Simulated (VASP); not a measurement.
# Ti18B (a cell with a defect) in VASP: single point with PBEsol

Aim: the single point of Ti18B (a cell with a defect) with PBEsol.

Everything below comes from runs of VASP 6.6.1. Logs are shortened: lines on timing, memory, paths and dates and some standing lists are left out, and cuts for length are marked.

## Step 1: The cell of the first run

The cell holds a defect, 19 atoms: a = 6.805 Å, b = 6.805 Å, c = 6.805 Å, α = 79.48°, β = 79.48°, γ = 79.48°.

## Step 2: Single point, PBEsol (with an interstitial atom, then relaxed in part)

Contents of INCAR:

```
PREC = Accurate ; ENCUT = 520
EDIFF = 1E-6 ; ISMEAR = 0
SIGMA = 0.1 ; LREAL = F
LASPH = T ; NELM = 120
ALGO = Normal ; ISIF = 2
LWAVE = F ; LCHARG = F
GGA = PS ; NBANDS = 124
GGA_COMPAT = F ; KPAR = 8
```

Contents of KPOINTS:

```
Automatic mesh
0
Gamma
  4 4 4
  0.5 0.5 0.5
```

Contents of POSCAR:

```
Ti18B
1.0
    4.3506528002     -2.5118505654     -4.5909904469
   -4.3506528002     -2.5118505654     -4.5909904469
    0.0000000000      5.0237011307     -4.5909904469
Ti B
18 1
Direct
    0.1463372041      0.4666979243      0.1377271936
    0.7945006508      0.4833210663      0.4829732498
    0.4987545194      0.1311930539      0.1311631940
    0.4696759206      0.4751666446      0.8035830009
    0.1457000941      0.1371701522      0.4678191142
    0.7952133024      0.7754153551      0.1402345567
    0.7930579364      0.1407504144      0.7743306431
    0.4692465357      0.8043615820      0.4744243049
    0.1317412523      0.8054256729      0.8063351233
    0.2090190202      0.1928873145      0.8652212560
    0.8579790216      0.2224926192      0.2239720342
    0.5360719073      0.8550852689      0.8559999297
    0.5177684034      0.2025235229      0.5228269771
    0.2068084116      0.8657295365      0.1923534015
    0.8659004194      0.5143421057      0.8643117675
    0.8654337914      0.8629966976      0.5170138813
    0.5183917980      0.5236898140      0.2020408102
    0.1915495853      0.5300569678      0.5297738092
   -0.0321774305      0.0168783443      0.0136616260
```

Potentials or basis: VASP PAW PBE potentials, release 64 (Ti_sv, B).

Launch:

```
$ cat potpaw_PBE.64/Ti_sv/POTCAR potpaw_PBE.64/B/POTCAR > POTCAR
$ mpirun -np 8 vasp_std > vasp.out
```

OUTCAR:

```text
PREC = Accurate
   ENCUT = 520
   EDIFF = 1E-6
   ISMEAR = 0
   LREAL = F
   LASPH = T
   NELM = 120
   ISIF = 2
   GGA = PS

 ion  position               nearest neighbor table
   1  0.146  0.467  0.138-  11 2.72  17 2.75  10 2.79  15 2.84  18 2.86   4 2.86   5 2.87   6 2.88
                             9 2.92  14 2.92
   2  0.795  0.483  0.483-  11 2.65  16 2.77   7 2.77   6 2.77  15 2.78   4 2.81   8 2.81  18 2.86
                            17 2.86  13 2.87
   3  0.499  0.131  0.131-  13 2.82  17 2.83  11 2.83  12 2.84  10 2.84  14 2.85   7 2.85   6 2.85
[... 16 lines left out ...]
                            16 2.86
  12  0.536  0.855  0.856-   7 2.76   6 2.77   4 2.80   8 2.81   3 2.84  10 2.89  14 2.90  16 2.91
                            15 2.92   9 2.92
  13  0.518  0.203  0.523-   7 2.69   5 2.75  17 2.79  11 2.79   3 2.82   4 2.84  10 2.84  18 2.84
                             2 2.87   8 2.87
  14  0.207  0.866  0.192-  19 2.20   8 2.78   5 2.79  10 2.85  17 2.85   3 2.85   9 2.88  12 2.90
                            16 2.90   1 2.92
  15  0.866  0.514  0.864-   6 2.74   2 2.78   1 2.84   9 2.85  11 2.86   4 2.87   7 2.87  18 2.87
                            10 2.89  12 2.92
  16  0.865  0.863  0.517-   7 2.73   2 2.77   5 2.84   9 2.84  11 2.86  18 2.87   8 2.87   6 2.88
                            14 2.90  12 2.91
  17  0.518  0.524  0.202-   6 2.70   1 2.75  13 2.79  11 2.80   3 2.83   8 2.83  14 2.85  18 2.85
                             2 2.86   4 2.88
  18  0.192  0.530  0.530-   9 2.82   8 2.82   4 2.82  13 2.84  17 2.85   1 2.86   2 2.86   5 2.86
                            16 2.87  15 2.87
  19  0.968  0.017  0.014-  11 2.13   7 2.15   6 2.15  10 2.20  14 2.20   9 2.21

  LATTYP: Found a trigonal (rhomboedric) cell.
 ALAT       =     6.8054953041
 COS(alpha) =     0.1826287257

  Lattice vectors:

 A1 = (   4.3506528002,  -2.5118505654,  -4.5909904469)
 A2 = (  -4.3506528002,  -2.5118505654,  -4.5909904469)
 A3 = (   0.0000000000,   5.0237011307,  -4.5909904469)

Analysis of symmetry for initial positions (statically):
=====================================================================
 Subroutine PRICEL returns:
 Original cell was already a primitive cell.

 Routine SETGRP: Setting up the symmetry group for a
 trigonal (rhombohedral) supercell.

 Subroutine GETGRP returns: Found  1 space group operations
 (whereof  1 operations were pure point group operations)
 out of a pool of 12 trial point group operations.

The static configuration has the point symmetry C_1 .

Analysis of symmetry for dynamics (positions and initial velocities):
=====================================================================
 Subroutine PRICEL returns:
 Original cell was already a primitive cell.

 Routine SETGRP: Setting up the symmetry group for a
 trigonal (rhombohedral) supercell.

 Subroutine GETGRP returns: Found  1 space group operations
 (whereof  1 operations were pure point group operations)
[... 151 lines left out ...]
   ISMEAR =     0;   SIGMA  =   0.10  broadening in eV -4-tet -1-fermi 0-gaus
   EFERMI_NEDOS =   21; number of points for ismear=-14 and -15
   IALGO  =     38    algorithm
   IMIX   =      4    mixing-type and parameters
     AMIX     =   0.40;   BMIX     =  1.00
     AMIX_MAG =   1.60;   BMIX_MAG =  1.00
  volume/ion in A,a.u.               =      15.84       106.92
  Fermi-wavevector in a.u.,A,eV,Ry     =   1.472383  2.782401 29.496246  2.167913
  Thomas-Fermi vector in A             =   2.587405
   LORBIT       =      0    0 simple, 1 ext, 2 COOP (PROOUT), +10 PAW based schemes
   GGA     = PS    functional components
   LHFCALC =     F    Hartree Fock is set to
   AEXX    =    0.0000 exact exchange contribution
   IVDW    =     0    specifies the selected vdW correction
   LEPSILON=     F    determine dielectric tensor
   LRPA    =     F    only Hartree local field effects (RPA)
 non-spin polarized calculation
 Gauss-broadening in eV      SIGMA  =   0.10
  energy-cutoff  :      520.00
  volume of cell :      301.03
 maximum number of plane-waves:      8120
 NGX is ok and might be reduce to    54

 number of electron     219.0000007 magnetization

 Free energy of the ion-electron system (eV)
  ---------------------------------------------------
  ext. energy  EPLUGINS =         0.00000000
  ---------------------------------------------------
  free energy    TOTEN  =      -157.42032189 eV

  energy without entropy =     -157.34782924  energy(sigma->0) =     -157.38407557

 E-fermi :   8.6257     XC(G=0): -11.9298

 val. band max:        8.6233991239   @ k =  -0.1250  -0.3750   0.1250
 cond. band min:       8.6262057460   @ k =   0.1250  -0.1250   0.3750
 fundamental gap:      0.0028066221
 Fermi energy:         8.6256781690

 k-point     1 :       0.1250    0.1250    0.1250
  band No.  band energies     occupation
      1     -47.7970      2.00000
      2     -47.7569      2.00000
      3     -47.7194      2.00000
      4     -47.6955      2.00000
      5     -47.6613      2.00000
      6     -47.6457      2.00000
[... 2965 lines left out ...]
    120       9.3730      0.00000
    121       9.4688      0.00000

 [... further k-points ...]

 [bands above 121 left out]

------------------------ aborting loop because EDIFF is reached ----------------------------------------

  FORCE on cell =-STRESS in cart. coord.  units (eV):
  Direction    XX          YY          ZZ          XY          YZ          ZX
  --------------------------------------------------------------------------------------
  -------------------------------------------------------------------------------------
  Total        4.5091643      4.4581530      8.9128013      0.0001061     -0.5856586      0.7893181
  in kB       23.9994220     23.7279209     47.4371886      0.0005646     -3.1170892      4.2010398
  external PRESSURE =      31.7215105 kB  Pullay stress =       0.0000000 kB

 VOLUME and BASIS-vectors are now :
 -----------------------------------------------------------------------------
  energy-cutoff  :      520.00
  volume of cell :      301.03
      direct lattice vectors                 reciprocal lattice vectors
     4.350652800 -2.511850565 -4.590990447     0.114925282 -0.066352143 -0.072605974
    -4.350652800 -2.511850565 -4.590990447    -0.114925282 -0.066352143 -0.072605974
     0.000000000  5.023701131 -4.590990447     0.000000000  0.132704285 -0.072605974

 POSITION                                       TOTAL-FORCE (eV/Angst)
 -----------------------------------------------------------------------------------
     -1.39378     -0.84795     -3.44674         0.003058      0.004975      0.000674
      1.35383     -0.78338     -8.08379        -0.007166      0.004081     -0.000973
      1.59913     -0.92341     -3.49425        -0.009291      0.005161      0.001122
     -0.02389      1.66366     -8.02701         0.004903     -0.006601     -0.001334
      0.03711      1.63966     -3.44641        -0.002084     -0.004681      0.000459
      0.08613     -3.24069     -7.85456         0.006265      0.000440      0.009908
[... 11 lines left out ...]
     -1.47273      0.84886     -5.74508         0.003899     -0.001721      0.003807
      4.13723     -2.40479     -4.58347        -0.012262      0.005635     -0.000352
 -----------------------------------------------------------------------------------
    total drift:                               -0.000323      0.000119      0.000252

  FREE ENERGIE OF THE ION-ELECTRON SYSTEM (eV)
  ---------------------------------------------------
  free  energy   TOTEN  =      -157.4203218909 eV

  energy  without entropy=     -157.3478292434  energy(sigma->0) =     -157.38407557
```

OSZICAR:

```text
N       E                     dE             d eps       ncg     rms          rms(c)
DAV:   1     0.339441957631E+04    0.33944E+04   -0.10737E+05  7936   0.224E+03
DAV:   2     0.349624963437E+03   -0.30448E+04   -0.30070E+04  7936   0.723E+02
DAV:   3    -0.859097917770E+02   -0.43553E+03   -0.42126E+03 11900   0.231E+02
[... 13 lines left out ...]
DAV:  17    -0.157420304655E+03    0.71479E-04   -0.10407E-03 10400   0.221E-01    0.453E-02
DAV:  18    -0.157420319968E+03   -0.15314E-04   -0.27190E-04 11608   0.949E-02    0.314E-02
DAV:  19    -0.157420319701E+03    0.26765E-06   -0.94318E-05 10800   0.604E-02    0.868E-03
DAV:  20    -0.157420321862E+03   -0.21611E-05   -0.18118E-05 10832   0.261E-02    0.736E-03
DAV:  21    -0.157420321891E+03   -0.28966E-07   -0.56622E-06  7312   0.183E-02
   1 F= -.15742032E+03 E0= -.15738408E+03  d E =-.724926E-01
```

stdout:

```text
POSCAR found type information on POSCAR TiB
 POSCAR found :  2 types and      19 ions
 scaLAPACK will be used
 -----------------------------------------------------------------------------
|                                                                             |
|           W    W    AA    RRRRR   N    N  II  N    N   GGGG   !!!           |
|           W    W   A  A   R    R  NN   N  II  NN   N  G    G  !!!           |
[... 32 lines left out ...]
 -----------------------------------------------------------------------------

 LDA part: xc-table for (Slater+PW92), standard interpolation
 POSCAR, INCAR and KPOINTS ok, starting setup
 FFT: planning ... GRIDC
 FFT: planning ... GRID_SOFT
 FFT: planning ... GRID
 WAVECAR not read
 entering main loop
```

Run time: 12 min. Hardware: 8 MPI ranks of Intel Xeon Platinum 8375C at 2.90GHz (Ice Lake), shared host; peak memory 0.89 GiB.

What came out:

| Item | Value |
| --- | --- |
| Free energy | -157.4203 eV |
| Pressure | 3.2 GPa |
| Largest force | 0.020 eV/Å |
| Band gap on the k mesh | zero (an odd number of electrons rules out a gap without spin polarisation) |

Forces in eV/Å, atoms in the order of the input:
```
Ti   0.003  0.005  0.001
Ti  -0.007  0.004 -0.001
Ti  -0.009  0.005  0.001
Ti   0.005 -0.007 -0.001
Ti  -0.002 -0.005  0.000
Ti   0.006  0.000  0.010
Ti   0.002 -0.005  0.011
Ti   0.008  0.000 -0.002
Ti   0.001 -0.001  0.008
Ti   0.007 -0.002 -0.009
Ti  -0.008  0.005 -0.018
Ti   0.007 -0.005 -0.001
Ti  -0.004 -0.004 -0.002
Ti   0.005 -0.004 -0.008
Ti  -0.007 -0.003  0.004
Ti   0.000  0.007  0.004
Ti   0.002  0.005 -0.001
Ti   0.004 -0.002  0.004
B   -0.012  0.006  0.000
```

Stress tensor (GPa, compression positive):
```
 2.40  0.00  0.42
 0.00  2.37 -0.31
 0.42 -0.31  4.74
```

Caveat: the cell differs from its parent crystal (with an interstitial atom, then relaxed in part); the PAW data sets were made with another functional, which shifts forces and pressure a little.
